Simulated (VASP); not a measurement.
# CdS (P6_3mc) in VASP: settings compared

The runs below take CdS through single point, with PBEsol, r2SCAN.

All numbers are computed with VASP 6.6.1; they aren't measurements. Logs are shortened: lines on timing, memory, paths and dates and some standing lists are left out, and cuts for length are marked.

## 1. The cell of the first run

It takes space group P6_3mc (No. 186, hexagonal). Conventional cell: a = 4.150 Å, b = 4.150 Å, c = 6.737 Å, α = 90.00°, β = 90.00°, γ = 120.00°. Within 3.3 Å of Cd (site symmetry 3m) lie 4 S at 2.53 to 2.54 Å. S (site symmetry 3m) has 4 Cd at 2.53 to 2.54 Å within 3.3 Å.

## 2. Single point, PBEsol

The input, INCAR:

```
ALGO = Normal ; EDIFF = 1E-6
ENCUT = 520 ; GGA = PS
ISIF = 2 ; ISMEAR = 0
LASPH = True ; LCHARG = False
LREAL = False ; LWAVE = False
NBANDS = 26 ; NELECT = 35.8
NELM = 80 ; PREC = Accurate
SIGMA = 0.05
```

The input, KPOINTS:

```
k-points
0
Gamma
  9 9 4
```

The input, POSCAR:

```
CdS
1.0
    4.1500000000      0.0000000000      0.0000000000
   -2.0750000000      3.5940054257      0.0000000000
    0.0000000000      0.0000000000      6.7370000000
Cd S
2 2
Direct
    0.3333333333      0.6666666667      0.0000000000
    0.6666666667      0.3333333333      0.5000000000
    0.3333333333      0.6666666667      0.3750000000
    0.6666666667      0.3333333333      0.8750000000
```

Potentials or basis: VASP PAW PBE potentials, release 64 (Cd, S).

Command:

```bash
$ cat potpaw_PBE.64/Cd/POTCAR potpaw_PBE.64/S/POTCAR > POTCAR
$ mpirun -np 1 vasp_std > vasp.out
```

OUTCAR:

```text
EDIFF = 1E-6
   ENCUT = 520
   GGA = PS
   ISIF = 2
   ISMEAR = 0
   LASPH = True
   LREAL = False
   NELECT = 35.8
   NELM = 80
   PREC = Accurate

 ion  position               nearest neighbor table
   1  0.333  0.667  0.000-   3 2.53   4 2.54   4 2.54   4 2.54
   2  0.667  0.333  0.500-   4 2.53   3 2.54   3 2.54   3 2.54
   3  0.333  0.667  0.375-   1 2.53   2 2.54   2 2.54   2 2.54
   4  0.667  0.333  0.875-   2 2.53   1 2.54   1 2.54   1 2.54

  LATTYP: Found a hexagonal cell.
 ALAT       =     4.1500000000
 C/A-ratio  =     1.6233734940

  Lattice vectors:

 A1 = (   4.1500000000,   0.0000000000,   0.0000000000)
 A2 = (  -2.0750000000,   3.5940054257,   0.0000000000)
 A3 = (   0.0000000000,   0.0000000000,   6.7370000000)

Analysis of symmetry for initial positions (statically):
=====================================================================
 Subroutine PRICEL returns:
 Original cell was already a primitive cell.

 Routine SETGRP: Setting up the symmetry group for a
 hexagonal supercell.

 Subroutine GETGRP returns: Found 12 space group operations
 (whereof  6 operations were pure point group operations)
 out of a pool of 24 trial point group operations.

The static configuration has the point symmetry C_3v.
 The point group associated with its full space group is C_6v.

Analysis of symmetry for dynamics (positions and initial velocities):
=====================================================================
 Subroutine PRICEL returns:
 Original cell was already a primitive cell.

 Routine SETGRP: Setting up the symmetry group for a
 hexagonal supercell.

 Subroutine GETGRP returns: Found 12 space group operations
 (whereof  6 operations were pure point group operations)
 out of a pool of 24 trial point group operations.

The dynamic configuration has the point symmetry C_3v.
 The point group associated with its full space group is C_6v.

 Subroutine INISYM returns: Found 12 space group operations
 (whereof  6 operations are pure point group operations),
 and found     1 'primitive' translations

----------------------------------------------------------------------------------------

                                     Primitive cell

  volume of cell :     100.4832

  direct lattice vectors                    reciprocal lattice vectors
     4.150000000  0.000000000  0.000000000     0.240963855  0.139120547  0.000000000
    -2.075000000  3.594005426  0.000000000     0.000000000  0.278241094  0.000000000
     0.000000000  0.000000000  6.737000000     0.000000000  0.000000000  0.148434021

  length of vectors
     4.150000000  4.150000000  6.737000000     0.278241094  0.278241094  0.148434021

  position of ions in fractional coordinates (direct lattice)
     0.333333333  0.666666667  0.000000000
     0.666666667  0.333333333  0.500000000
     0.333333333  0.666666667  0.375000000
     0.666666667  0.333333333  0.875000000

  ion indices of the primitive-cell ions
   primitive index   ion index
                 1           1
                 2           2
                 3           3
                 4           4

----------------------------------------------------------------------------------------

 KPOINTS: k-points

Automatic generation of k-mesh.
 Grid dimensions read from file:
 generate k-points for:    9    9    4

 Generating k-lattice:

  Cartesian coordinates                     Fractional coordinates (reciprocal lattice)
     0.026773762  0.015457839  0.000000000     0.111111111  0.000000000  0.000000000
     0.000000000  0.030915677  0.000000000     0.000000000  0.111111111  0.000000000
     0.000000000  0.000000000  0.037108505     0.000000000  0.000000000  0.250000000

  Length of vectors
     0.030915677  0.030915677  0.037108505

  Shift w.r.t. Gamma in fractional coordinates (k-lattice)
     0.000000000  0.000000000  0.000000000

 Subroutine IBZKPT returns following result:
 ===========================================

 Found     36 irreducible k-points:

 Following reciprocal coordinates:
            Coordinates               Weight
  0.000000  0.000000  0.000000      1.000000
  0.111111 -0.000000  0.000000      6.000000
  0.222222 -0.000000  0.000000      6.000000
  0.333333 -0.000000  0.000000      6.000000
  0.444444 -0.000000  0.000000      6.000000
  0.111111  0.111111  0.000000      6.000000
[... 16 lines left out ...]
  0.333333  0.222222  0.250000     24.000000
  0.333333  0.333333  0.250000      4.000000
 [... further k-points ...]
   k-points           NKPTS =     36   k-points in BZ     NKDIM =     36   number of bands    NBANDS=     26
   number of dos      NEDOS =    301   number of ions     NIONS =      4
   total plane-waves  NPLWV =  51200
   dimension x,y,z NGX =    32 NGY =   32 NGZ =   50
   dimension x,y,z NGXF=    64 NGYF=   64 NGZF=  100
   ions per type =               2   2
   NGX,Y,Z   is equivalent  to a cutoff of  12.82, 12.82, 12.34 a.u.
   NGXF,Y,Z  is equivalent  to a cutoff of  25.64, 25.64, 24.68 a.u.
 SYSTEM =  unknown system
   PREC   = accura    normal or accurate (medium, high low for compatibility)
   ISTART =      0    job   : 0-new  1-cont  2-samecut
   ICHARG =      2    charge: 1-file 2-atom 10-const
   ISPIN  =      1    spin polarized calculation?
   LNONCOLLINEAR =      F non collinear calculations
   LSORBIT =      F    spin-orbit coupling
   LASPH  =      T    aspherical Exc in radial PAW
   ENCUT  =  520.0 eV  38.22 Ry    6.18 a.u.   7.72  7.72 12.53*2*pi/ulx,y,z
   NELM   =     80;   NELMIN=  2; NELMDL= -5     # of ELM steps
   EDIFF  = 0.1E-05   stopping-criterion for ELM
   LREAL  =      F    real-space projection
   EDIFFG = 0.1E-04   stopping-criterion for IOM
   NSW    =      0    number of steps for IOM
   IBRION =     -1    ionic relax: 0-MD 1-quasi-New 2-CG
   NFREE  =      0    steps in history (QN), initial steepest desc. (CG)
   ISIF   =      2    stress and relaxation
   ISYM   =      2    0-nonsym 1-usesym 2-fastsym
   POTIM  = 0.5000    time-step for ionic-motion
   TEBEG  =    0.0;   TEEND  =   0.0 temperature during run
   PSTRESS=    0.0 pullay stress
   NELECT =      35.8000    total number of electrons
   NUPDOWN=      -1.0000    fix difference up-down
   EMIN   =  10.00;   EMAX   =-10.00  energy-range for DOS
   EFERMI =   0.00;   METHOD = LEGACY
   ISMEAR =     0;   SIGMA  =   0.05  broadening in eV -4-tet -1-fermi 0-gaus
   EFERMI_NEDOS =   21; number of points for ismear=-14 and -15
   IALGO  =     38    algorithm
   IMIX   =      4    mixing-type and parameters
     AMIX     =   0.40;   BMIX     =  1.00
     AMIX_MAG =   1.60;   BMIX_MAG =  1.00
  volume/ion in A,a.u.               =      25.12       169.52
  Fermi-wavevector in a.u.,A,eV,Ry     =   1.160570  2.193160 18.326000  1.346923
  Thomas-Fermi vector in A             =   2.297151
   LORBIT       =      0    0 simple, 1 ext, 2 COOP (PROOUT), +10 PAW based schemes
   GGA     = PS    functional components
   LHFCALC =     F    Hartree Fock is set to
   AEXX    =    0.0000 exact exchange contribution
   IVDW    =     0    specifies the selected vdW correction
   LEPSILON=     F    determine dielectric tensor
   LRPA    =     F    only Hartree local field effects (RPA)
 non-spin polarized calculation
 Gauss-broadening in eV      SIGMA  =   0.05
  energy-cutoff  :      520.00
  volume of cell :      100.48
 maximum number of plane-waves:      2731
 NGX is ok and might be reduce to    32

 number of electron      35.7999997 magnetization

 Free energy of the ion-electron system (eV)
  ---------------------------------------------------
  ext. energy  EPLUGINS =         0.00000000
  ---------------------------------------------------
  free energy    TOTEN  =       -13.81550701 eV

  energy without entropy =      -13.81413431  energy(sigma->0) =      -13.81482066

 E-fermi :   0.7737     XC(G=0):  -9.2698

 val. band max:        0.7378334745   @ k =   0.1111   0.1111   0.0000
 cond. band min:       0.8194557612   @ k =   0.1111  -0.0000   0.2500
 fundamental gap:      0.0816222867
 Fermi energy:         0.7736809835

 k-point     1 :       0.0000    0.0000    0.0000
  band No.  band energies     occupation
      1     -11.2730      2.00000
      2     -10.8441      2.00000
      3      -6.5880      2.00000
      4      -6.5683      2.00000
      5      -6.5683      2.00000
      6      -6.4819      2.00000
[... 18 lines left out ...]
     25       8.6088      0.00000
     26       8.6774      0.00000

 k-point     2 :       0.1111   -0.0000    0.0000
  band No.  band energies     occupation
      1     -11.2300      2.00000
      2     -10.8254      2.00000
      3      -6.5725      2.00000
      4      -6.5510      2.00000
      5      -6.5379      2.00000
      6      -6.4622      2.00000
[... 18 lines left out ...]
     25       8.5773      0.00000
     26       8.8714      0.00000

 k-point     3 :       0.2222   -0.0000    0.0000
  band No.  band energies     occupation
      1     -11.1173      2.00000
      2     -10.7811      2.00000
      3      -6.5335      2.00000
      4      -6.5119      2.00000
      5      -6.4501      2.00000
      6      -6.3943      2.00000
[... 18 lines left out ...]
     25       8.8246      0.00000
     26       9.5651      0.00000

 k-point     4 :       0.3333   -0.0000    0.0000
  band No.  band energies     occupation
      1     -10.9792      2.00000
      2     -10.7398      2.00000
      3      -6.4988      2.00000
      4      -6.4781      2.00000
      5      -6.3603      2.00000
      6      -6.3234      2.00000
[... 18 lines left out ...]
     25       9.3341      0.00000
     26       9.8310      0.00000
[... 496 lines left out ...]
      1     -10.8813      2.00000
      2     -10.7503      2.00000
      3      -6.4674      2.00000
      4      -6.4470      2.00000
      5      -6.3585      2.00000
      6      -6.3312      2.00000
[... 18 lines left out ...]
     25       8.9757      0.00000
     26      10.0186      0.00000

 k-point    23 :       0.3333    0.2222    0.2500
  band No.  band energies     occupation
      1     -10.8039      2.00000
      2     -10.7385      2.00000
      3      -6.4661      2.00000
      4      -6.4155      2.00000
      5      -6.3482      2.00000
      6      -6.2980      2.00000
[... 18 lines left out ...]
     25       9.5954      0.00000
     26      10.2624      0.00000

 k-point    24 :       0.3333    0.3333    0.2500
  band No.  band energies     occupation
      1     -10.7561      2.00000
      2     -10.7561      2.00000
      3      -6.4706      2.00000
      4      -6.3696      2.00000
      5      -6.3696      2.00000
      6      -6.2890      2.00000
[... 18 lines left out ...]
     25      10.3250      0.00000
     26      10.4360      0.00000

 [... further k-points ...]

------------------------ aborting loop because EDIFF is reached ----------------------------------------

  FORCE on cell =-STRESS in cart. coord.  units (eV):
  Direction    XX          YY          ZZ          XY          YZ          ZX
  --------------------------------------------------------------------------------------
  -------------------------------------------------------------------------------------
  Total       -2.1726379     -2.1726379     -1.6687061      0.0000000      0.0000000      0.0000000
  in kB      -34.6421277    -34.6421277    -26.6070713      0.0000000      0.0000000      0.0000000
  external PRESSURE =     -31.9637756 kB  Pullay stress =       0.0000000 kB

 VOLUME and BASIS-vectors are now :
 -----------------------------------------------------------------------------
  energy-cutoff  :      520.00
  volume of cell :      100.48
      direct lattice vectors                 reciprocal lattice vectors
     4.150000000  0.000000000  0.000000000     0.240963855  0.139120547  0.000000000
    -2.075000000  3.594005426  0.000000000     0.000000000  0.278241094  0.000000000
     0.000000000  0.000000000  6.737000000     0.000000000  0.000000000  0.148434021

 POSITION                                       TOTAL-FORCE (eV/Angst)
 -----------------------------------------------------------------------------------
     -0.00000      2.39600      0.00000        -0.000000      0.000000     -0.058405
      2.07500      1.19800      3.36850         0.000000     -0.000000     -0.058405
     -0.00000      2.39600      2.52637         0.000000     -0.000000      0.058405
      2.07500      1.19800      5.89487        -0.000000      0.000000      0.058405
 -----------------------------------------------------------------------------------
    total drift:                               -0.000000     -0.000000     -0.000644

  FREE ENERGIE OF THE ION-ELECTRON SYSTEM (eV)
  ---------------------------------------------------
  free  energy   TOTEN  =       -13.8155070147 eV

  energy  without entropy=      -13.8141343095  energy(sigma->0) =      -13.81482066
```

Run time: 48 s. Hardware: 1 thread of Intel Xeon 6975P-C (Granite Rapids), shared host; peak memory 0.25 GiB.

Results:

* Free energy: -13.8155 eV
* Largest force: 0.058 eV/Å

Forces on the atoms (eV/Å):
```
Cd   0.000  0.000 -0.058
Cd   0.000  0.000 -0.058
S    0.000  0.000  0.058
S    0.000  0.000  0.058
```

Levels at points of the mesh, in eV from the Fermi level:
```tsv
k point	band 14	band 15	band 16	band 17	band 18	band 19	band 20	band 21	band 22	band 23
(0.00, 0.00, 0.00)	-0.50	-0.50	0.23	0.26	0.26	1.41	3.01	6.72	6.72	7.05
(0.00, 0.00, 0.50)	-2.20	-0.13	-0.13	-0.13	-0.13	3.06	3.06	6.42	6.42	7.08
```

Caveat: the cell carries a net charge on a neutralising background, which shifts energy and pressure; the cell is charged against a uniform background, so pressure and absolute levels hang on convention; the PAW data sets were made with another functional, which shifts forces and pressure a little.

## 3. Single point, PBEsol

The input, INCAR:

```
PREC = Accurate ; ENCUT = 520
EDIFF = 1E-6 ; ISMEAR = 0
SIGMA = 0.05 ; LREAL = False
LASPH = True ; NELM = 80
ALGO = Normal ; ISIF = 2
LWAVE = False ; LCHARG = True
GGA = PS ; LELF = True
LVHAR = True ; NELECT = 36.2
NBANDS = 26
```

The input, KPOINTS:

```
regular mesh
0
Gamma
  9 9 4
```

POSCAR is that of step 2.

Potentials or basis: VASP PAW PBE potentials, release 64 (Cd, S).

Command:

```bash
$ cat potpaw_PBE.64/Cd/POTCAR potpaw_PBE.64/S/POTCAR > POTCAR
$ mpirun -np 1 vasp_std > vasp.out
```

Wall time 43 s (1 thread of Intel Xeon 6975P-C (Granite Rapids), shared host); peak memory 0.25 GiB.

The run converged. Its results:

* Free energy: -12.9611 eV
* Largest force: 0.065 eV/Å

Forces on the atoms (eV/Å):
```
Cd   0.000  0.000 -0.065
Cd   0.000  0.000 -0.065
S    0.000  0.000  0.065
S    0.000  0.000  0.065
```

Levels at points of the mesh, in eV from the Fermi level:
```
           k point  band 16  band 17  band 18  band 19  band 20  band 21
(0.00, 0.00, 0.00)    -2.69    -2.65    -2.65    -1.65    -0.03     3.68
(0.00, 0.00, 0.50)    -3.05    -3.05    -3.05     0.04     0.04     3.37
```

Caveat: the cell carries a net charge on a neutralising background, which shifts energy and pressure; the cell is charged against a uniform background, so pressure and absolute levels hang on convention; the PAW data sets were made with another functional, which shifts forces and pressure a little.

## 4. Single point, r2SCAN

POSCAR is that of step 3.

The input, INCAR.step1:

```
ALGO = Normal
EDIFF = 1E-4
ENCUT = 520
GGA = PE
ISMEAR = 0
LASPH = True
LCHARG = False
LREAL = False
LWAVE = True
NBANDS = 26
NELM = 60
PREC = Accurate
SIGMA = 0.05
```

The input, INCAR.step2:

```
ALGO = Normal
EDIFF = 1E-6
ENCUT = 520
ISIF = 2
ISMEAR = 0
ISTART = 1
LASPH = True
LCHARG = False
LMIXTAU = True
LREAL = False
LWAVE = False
METAGGA = R2SCAN
NBANDS = 26
NELM = 60
PREC = Accurate
SIGMA = 0.05
```

The input, KPOINTS:

```
k-points
0
Gamma
  9 9 4
```

Command:

```bash
$ cat potpaw_PBE.64/Cd/POTCAR potpaw_PBE.64/S/POTCAR > POTCAR
$ cp INCAR.step1 INCAR
$ mpirun -np 1 vasp_std > vasp.out
$ cp INCAR.step2 INCAR
$ mpirun -np 1 vasp_std > vasp.out
```

It took 2.6 min on 1 thread of Intel Xeon 6975P-C (Granite Rapids), shared host; peak memory 0.27 GiB.

Results (log left out):

```yaml
Free_energy: -59.3767 eV
Pressure: 1.0 GPa
Largest_force: 0.073 eV/Å
Band_gap_on_the_k_mesh: 1.65 eV
```

Forces in eV/Å, atoms in the order of the input:
```
Cd   0.000  0.000 -0.073
Cd   0.000  0.000 -0.073
S    0.000  0.000  0.073
S    0.000  0.000  0.073
```

Stress tensor (GPa, compression positive):
```
0.81 0.00 0.00
0.00 0.81 0.00
0.00 0.00 1.43
```

Levels at points of the mesh, in eV from the valence-band top:
| k point | band 15 | band 16 | band 17 | band 18 | band 19 | band 20 | band 21 | band 22 |
| --- | --- | --- | --- | --- | --- | --- | --- | --- |
| (0.00, 0.00, 0.00) | -0.77 | -0.04 | 0.00 | 0.00 | 1.65 | 3.25 | 6.99 | 6.99 |
| (0.00, 0.00, 0.50) | -0.40 | -0.40 | -0.40 | -0.40 | 3.30 | 3.30 | 6.65 | 6.65 |

Caveat: the PAW data sets were made with another functional, which shifts forces and pressure a little.
